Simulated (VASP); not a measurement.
# Zn4Se3S in VASP: notebook

The runs below take Zn4Se3S through single point, with PBE.

All numbers are computed with VASP 6.6.1; they aren't measurements. Logs are shortened: lines on timing, memory, paths and dates and some standing lists are left out, and cuts for length are marked.

## 1. The cell of the first run

The typed cell holds 8 atoms: a = 4.018 Å, b = 4.018 Å, c = 11.250 Å, α = 90.00°, β = 90.00°, γ = 90.00°.

## 2. Single point, PBE

The input, INCAR:

```
PREC = Accurate
ENCUT = 520
EDIFF = 1E-7
ISMEAR = 0
SIGMA = 0.1
LREAL = F
LASPH = T
NELM = 100
ALGO = Normal
ISIF = 2
LWAVE = F
LCHARG = T
GGA = PE
LELF = T
LVHAR = T
NBANDS = 46
```

The input, KPOINTS:

```
Automatic mesh
0
Gamma
  4 4 2
```

The input, POSCAR:

```
Zn4Se3S
1.0
    4.0183750863     -0.0000460795     -0.0000418054
   -0.0000496350      4.0176575469     -0.0004208651
    0.0004413794      0.0003733360     11.2500408114
Zn Se S
4 3 1
Direct
    0.5001785076      0.0002381396      0.8848212678
    0.0001224564      0.5001630315      0.1151755527
    0.4998756915      0.0001327428      0.3715980338
   -0.0001429183      0.4995109806      0.6284452306
    0.5000781793      0.5000852375      0.2433992001
   -0.0001295755     -0.0003984628      0.4999917798
    0.4999012435      0.5001267091      0.7565845143
    0.0001164155      0.0001416218     -0.0000155790
```

Potentials or basis: VASP PAW PBE potentials, release 64 (Zn, Se, S).

Command:

```bash
$ cat potpaw_PBE.64/Zn/POTCAR potpaw_PBE.64/Se/POTCAR potpaw_PBE.64/S/POTCAR > POTCAR
$ mpirun -np 1 vasp_std > vasp.out
```

OUTCAR:

```text
PREC = Accurate
   ENCUT = 520
   EDIFF = 1E-7
   ISMEAR = 0
   LREAL = F
   LASPH = T
   NELM = 100
   ISIF = 2
   GGA = PE

 ion  position               nearest neighbor table
   1  0.500  0.000  0.885-   8 2.39   8 2.39   7 2.47   7 2.47
   2  0.000  0.500  0.115-   8 2.39   8 2.39   5 2.47   5 2.47
   3  0.500  0.000  0.372-   5 2.47   5 2.47   6 2.47   6 2.47
   4  1.000  0.500  0.628-   7 2.47   7 2.47   6 2.47   6 2.47
   5  0.500  0.500  0.243-   3 2.47   3 2.47   2 2.47   2 2.47
   6  1.000  1.000  0.500-   4 2.47   3 2.47   3 2.47   4 2.47
   7  0.500  0.500  0.757-   4 2.47   1 2.47   4 2.47   1 2.47
   8  0.000  0.000  1.000-   1 2.39   2 2.39   2 2.39   1 2.39

  LATTYP: Found a base centered monoclinic cell.
 ALAT       =    45.3579175267
 B/A-ratio  =     0.1252761555
 C/A-ratio  =     0.2480281600
 COS(beta)  =    -0.9921215335

  Lattice vectors:

 A1 = (  -0.0009323938,   4.0169108749, -22.5005024879)
 A2 = (  -4.0192578451,  -0.0007005925, -22.5000398174)
 A3 = (   0.0004413794,   0.0003733360,  11.2500408114)

Analysis of symmetry for initial positions (statically):
=====================================================================
 Subroutine PRICEL returns:
 Original cell was already a primitive cell.

 Routine SETGRP: Setting up the symmetry group for a
 base centered monoclinic supercell.

 Subroutine GETGRP returns: Found  1 space group operations
 (whereof  1 operations were pure point group operations)
 out of a pool of  4 trial point group operations.

The static configuration has the point symmetry C_1 .

Analysis of symmetry for dynamics (positions and initial velocities):
=====================================================================
 Subroutine PRICEL returns:
 Original cell was already a primitive cell.

 Routine SETGRP: Setting up the symmetry group for a
 base centered monoclinic supercell.

 Subroutine GETGRP returns: Found  1 space group operations
 (whereof  1 operations were pure point group operations)
 out of a pool of  4 trial point group operations.

The dynamic configuration has the point symmetry C_1 .

 Subroutine INISYM returns: Found  1 space group operations
 (whereof  1 operations are pure point group operations),
 and found     1 'primitive' translations

----------------------------------------------------------------------------------------

                                     Primitive cell

  volume of cell :     181.6258

  direct lattice vectors                    reciprocal lattice vectors
     4.018375086 -0.000046079 -0.000041805     0.248856809  0.000003073 -0.000009764
    -0.000049635  4.017657547 -0.000420865     0.000002854  0.248901253 -0.000008260
     0.000441379  0.000373336 11.250040811     0.000000925  0.000009311  0.088888566

  length of vectors
     4.018375087  4.017657569 11.250040826     0.248856809  0.248901253  0.088888567

  position of ions in fractional coordinates (direct lattice)
     0.500178508  0.000238140  0.884821268
     0.000122456  0.500163032  0.115175553
     0.499875692  0.000132743  0.371598034
     0.999857082  0.499510981  0.628445231
     0.500078179  0.500085238  0.243399200
     0.999870425  0.999601537  0.499991780
     0.499901243  0.500126709  0.756584514
     0.000116416  0.000141622  0.999984421

  ion indices of the primitive-cell ions
   primitive index   ion index
                 1           1
                 2           2
                 3           3
                 4           4
                 5           5
                 6           6
                 7           7
                 8           8

----------------------------------------------------------------------------------------

 KPOINTS: Automatic mesh

Automatic generation of k-mesh.
 Grid dimensions read from file:
 generate k-points for:    4    4    2

 Generating k-lattice:

  Cartesian coordinates                     Fractional coordinates (reciprocal lattice)
     0.062214202  0.000000768 -0.000002441     0.250000000 -0.000000000  0.000000000
     0.000000714  0.062225313 -0.000002065     0.000000000  0.250000000 -0.000000000
     0.000000462  0.000004656  0.044444283     0.000000000  0.000000000  0.500000000

  Length of vectors
     0.062214202  0.062225313  0.044444283

  Shift w.r.t. Gamma in fractional coordinates (k-lattice)
     0.000000000  0.000000000  0.000000000

 -----------------------------------------------------------------------------
|                                                                             |
|           W    W    AA    RRRRR   N    N  II  N    N   GGGG   !!!           |
|           W    W   A  A   R    R  NN   N  II  NN   N  G    G  !!!           |
|           W    W  A    A  R    R  N N  N  II  N N  N  G       !!!           |
|           W WW W  AAAAAA  RRRRR   N  N N  II  N  N N  G  GGG   !            |
|           WW  WW  A    A  R   R   N   NN  II  N   NN  G    G                |
|           W    W  A    A  R    R  N    N  II  N    N   GGGG   !!!           |
|                                                                             |
|     Your reciprocal lattice and k-lattice belong to different lattice       |
|     classes:                                                                |
|                                                                             |
|        The reciprocal lattice is triclinic,                                 |
|        whereas your k-lattice is simple monoclinic.                         |
|                                                                             |
|     Results are often still useful ...                                      |
|                                                                             |
 -----------------------------------------------------------------------------

 Subroutine IBZKPT returns following result:
 ===========================================

 Found     20 irreducible k-points:

 Following reciprocal coordinates:
            Coordinates               Weight
  0.000000  0.000000  0.000000      1.000000
  0.250000  0.000000  0.000000      2.000000
  0.500000  0.000000  0.000000      1.000000
 -0.000000  0.250000  0.000000      2.000000
  0.250000  0.250000 -0.000000      2.000000
  0.500000  0.250000  0.000000      2.000000
[... 12 lines left out ...]
  0.250000  0.500000  0.500000      2.000000
  0.500000  0.500000  0.500000      1.000000
   k-points           NKPTS =     20   k-points in BZ     NKDIM =     20   number of bands    NBANDS=     46
   number of dos      NEDOS =    301   number of ions     NIONS =      8
   total plane-waves  NPLWV =  75600
   dimension x,y,z NGX =    30 NGY =   30 NGZ =   84
   dimension x,y,z NGXF=    60 NGYF=   60 NGZF=  168
   ions per type =               4   3   1
   NGX,Y,Z   is equivalent  to a cutoff of  12.41, 12.41, 12.41 a.u.
   NGXF,Y,Z  is equivalent  to a cutoff of  24.82, 24.83, 24.83 a.u.
 SYSTEM =  unknown system
   PREC   = accura    normal or accurate (medium, high low for compatibility)
   ISTART =      0    job   : 0-new  1-cont  2-samecut
   ICHARG =      2    charge: 1-file 2-atom 10-const
   ISPIN  =      1    spin polarized calculation?
   LNONCOLLINEAR =      F non collinear calculations
   LSORBIT =      F    spin-orbit coupling
   LASPH  =      T    aspherical Exc in radial PAW
   ENCUT  =  520.0 eV  38.22 Ry    6.18 a.u.   7.47  7.47 20.92*2*pi/ulx,y,z
   NELM   =    100;   NELMIN=  2; NELMDL= -5     # of ELM steps
   EDIFF  = 0.1E-06   stopping-criterion for ELM
   LREAL  =      F    real-space projection
   EDIFFG = 0.1E-05   stopping-criterion for IOM
   NSW    =      0    number of steps for IOM
   IBRION =     -1    ionic relax: 0-MD 1-quasi-New 2-CG
   NFREE  =      0    steps in history (QN), initial steepest desc. (CG)
   ISIF   =      2    stress and relaxation
   ISYM   =      2    0-nonsym 1-usesym 2-fastsym
   POTIM  = 0.5000    time-step for ionic-motion
   TEBEG  =    0.0;   TEEND  =   0.0 temperature during run
   PSTRESS=    0.0 pullay stress
   NELECT =      72.0000    total number of electrons
   NUPDOWN=      -1.0000    fix difference up-down
   EMIN   =  10.00;   EMAX   =-10.00  energy-range for DOS
   EFERMI =   0.00;   METHOD = LEGACY
   ISMEAR =     0;   SIGMA  =   0.10  broadening in eV -4-tet -1-fermi 0-gaus
   EFERMI_NEDOS =   21; number of points for ismear=-14 and -15
   IALGO  =     38    algorithm
   IMIX   =      4    mixing-type and parameters
     AMIX     =   0.40;   BMIX     =  1.00
     AMIX_MAG =   1.60;   BMIX_MAG =  1.00
  volume/ion in A,a.u.               =      22.70       153.21
  Fermi-wavevector in a.u.,A,eV,Ry     =   1.202615  2.272612 19.677862  1.446282
  Thomas-Fermi vector in A             =   2.338391
   LORBIT       =      0    0 simple, 1 ext, 2 COOP (PROOUT), +10 PAW based schemes
   GGA     = PE    functional components
   LHFCALC =     F    Hartree Fock is set to
   AEXX    =    0.0000 exact exchange contribution
   IVDW    =     0    specifies the selected vdW correction
   LEPSILON=     F    determine dielectric tensor
   LRPA    =     F    only Hartree local field effects (RPA)
 non-spin polarized calculation
 Gauss-broadening in eV      SIGMA  =   0.10
  energy-cutoff  :      520.00
  volume of cell :      181.63
 maximum number of plane-waves:      4929
 NGX is ok and might be reduce to    30

 number of electron      72.0000055 magnetization

 Free energy of the ion-electron system (eV)
  ---------------------------------------------------
  ext. energy  EPLUGINS =         0.00000000
  ---------------------------------------------------
  free energy    TOTEN  =       -24.81434410 eV

  energy without entropy =      -24.81434410  energy(sigma->0) =      -24.81434410

 E-fermi :   1.9531     XC(G=0):  -9.2449

 val. band max:        1.4856118261   @ k =   0.0000   0.0000   0.0000
 cond. band min:       2.7883230320   @ k =   0.0000   0.0000   0.0000
 fundamental gap:      1.3027112059
 Fermi energy:         1.9531192370

 k-point     1 :       0.0000    0.0000    0.0000
  band No.  band energies     occupation
      1     -11.5609      2.00000
      2     -11.0834      2.00000
      3     -11.0821      2.00000
      4     -10.5219      2.00000
      5      -4.9777      2.00000
      6      -4.9526      2.00000
[... 38 lines left out ...]
     45       7.4193      0.00000
     46       7.4282      0.00000

 k-point     2 :       0.2500    0.0000    0.0000
  band No.  band energies     occupation
      1     -11.3125      2.00000
      2     -10.9437      2.00000
      3     -10.9416      2.00000
      4     -10.5461      2.00000
      5      -4.9286      2.00000
      6      -4.9276      2.00000
[... 38 lines left out ...]
     45       7.8143      0.00000
     46       8.2171      0.00000

 k-point     3 :       0.5000    0.0000    0.0000
  band No.  band energies     occupation
      1     -10.8180      2.00000
      2     -10.8092      2.00000
      3     -10.7904      2.00000
      4     -10.7878      2.00000
      5      -4.9041      2.00000
      6      -4.8584      2.00000
[... 38 lines left out ...]
     45       7.9902      0.00000
     46       8.0067      0.00000

 k-point     4 :      -0.0000    0.2500    0.0000
  band No.  band energies     occupation
      1     -11.3124      2.00000
      2     -10.9436      2.00000
      3     -10.9414      2.00000
      4     -10.5459      2.00000
      5      -4.9285      2.00000
      6      -4.9277      2.00000
[... 724 lines left out ...]
     45       8.1336      0.00000
     46       8.3276      0.00000

 k-point    19 :       0.2500    0.5000    0.5000
  band No.  band energies     occupation
      1     -10.6920      2.00000
      2     -10.6687      2.00000
      3     -10.6649      2.00000
      4     -10.6627      2.00000
      5      -4.9045      2.00000
      6      -4.8647      2.00000
[... 38 lines left out ...]
     45       8.8223      0.00000
     46       9.0915      0.00000

 k-point    20 :       0.5000    0.5000    0.5000
  band No.  band energies     occupation
      1     -10.5612      2.00000
      2     -10.5264      2.00000
      3     -10.5242      2.00000
      4     -10.5216      2.00000
      5      -4.8958      2.00000
      6      -4.8954      2.00000
[... 38 lines left out ...]
     45      10.4488      0.00000
     46      10.4588      0.00000

------------------------ aborting loop because EDIFF is reached ----------------------------------------

  FORCE on cell =-STRESS in cart. coord.  units (eV):
  Direction    XX          YY          ZZ          XY          YZ          ZX
  --------------------------------------------------------------------------------------
  -------------------------------------------------------------------------------------
  Total        0.2108301      0.2242950      0.2202503      0.0004971      0.0027448     -0.0006983
  in kB        1.8597979      1.9785757      1.9428962      0.0043849      0.0242128     -0.0061597
  external PRESSURE =       1.9270899 kB  Pullay stress =       0.0000000 kB

 VOLUME and BASIS-vectors are now :
 -----------------------------------------------------------------------------
  energy-cutoff  :      520.00
  volume of cell :      181.63
      direct lattice vectors                 reciprocal lattice vectors
     4.018375086 -0.000046079 -0.000041805     0.248856809  0.000003073 -0.000009764
    -0.000049635  4.017657547 -0.000420865     0.000002854  0.248901253 -0.000008260
     0.000441379  0.000373336 11.250040811     0.000000925  0.000009311  0.088888566

 POSITION                                       TOTAL-FORCE (eV/Angst)
 -----------------------------------------------------------------------------------
      2.01030      0.00126      9.95425        -0.001144     -0.001251      0.010244
      0.00052      2.00953      1.29552        -0.000542     -0.000389     -0.009100
      2.00885      0.00065      4.18047         0.000299     -0.001076     -0.003573
      4.01805      2.00705      7.06978         0.000729      0.002136      0.001189
      2.00958      2.00924      2.73802        -0.000257      0.000010     -0.002691
      4.01803      4.01620      5.62447         0.000696      0.001610      0.001126
      2.00910      2.00960      8.51138         0.000182     -0.000523      0.002854
      0.00091      0.00094     11.24987         0.000037     -0.000517     -0.000049
 -----------------------------------------------------------------------------------
    total drift:                               -0.000019     -0.000025      0.000073

  FREE ENERGIE OF THE ION-ELECTRON SYSTEM (eV)
  ---------------------------------------------------
  free  energy   TOTEN  =       -24.8143441010 eV

  energy  without entropy=      -24.8143441010  energy(sigma->0) =      -24.81434410
```

Wall time 95 s (1 thread of Intel Xeon 6975P-C (Granite Rapids), shared host); peak memory 0.34 GiB.

Results:

| Property | Result |
| --- | --- |
| Free energy | -24.8143 eV |
| Pressure | 0.2 GPa |
| Largest force | 0.010 eV/Å |
| Band gap on the k mesh | 1.30 eV |

Forces on the atoms (eV/Å):
```
Zn  -0.001 -0.001  0.010
Zn  -0.001  0.000 -0.009
Zn   0.000 -0.001 -0.004
Zn   0.001  0.002  0.001
Se   0.000  0.000 -0.003
Se   0.001  0.002  0.001
Se   0.000 -0.001  0.003
S    0.000 -0.001  0.000
```

Levels at points of the mesh, in eV from the valence-band top:
| k point | band 34 | band 35 | band 36 | band 37 | band 38 | band 39 |
| --- | --- | --- | --- | --- | --- | --- |
| (0.00, 0.00, 0.00) | -0.02 | 0.00 | 0.00 | 1.30 | 3.10 | 3.43 |
| (0.50, 0.00, 0.00) | -0.75 | -0.72 | -0.70 | 2.55 | 2.69 | 4.05 |
| (0.00, 0.50, 0.00) | -0.75 | -0.72 | -0.70 | 2.55 | 2.69 | 4.05 |
| (0.50, 0.50, 0.00) | -2.07 | -2.07 | -2.00 | 3.02 | 3.24 | 3.60 |
| (0.00, 0.00, 0.50) | -0.52 | -0.29 | -0.29 | 2.62 | 2.71 | 3.34 |
| (0.50, 0.00, 0.50) | -0.73 | -0.72 | -0.72 | 3.24 | 3.40 | 3.41 |
| (0.00, 0.50, 0.50) | -0.73 | -0.72 | -0.72 | 3.24 | 3.40 | 3.41 |
| (0.50, 0.50, 0.50) | -2.33 | -2.26 | -2.23 | 3.90 | 3.94 | 3.99 |

[end of part 1 of 2]
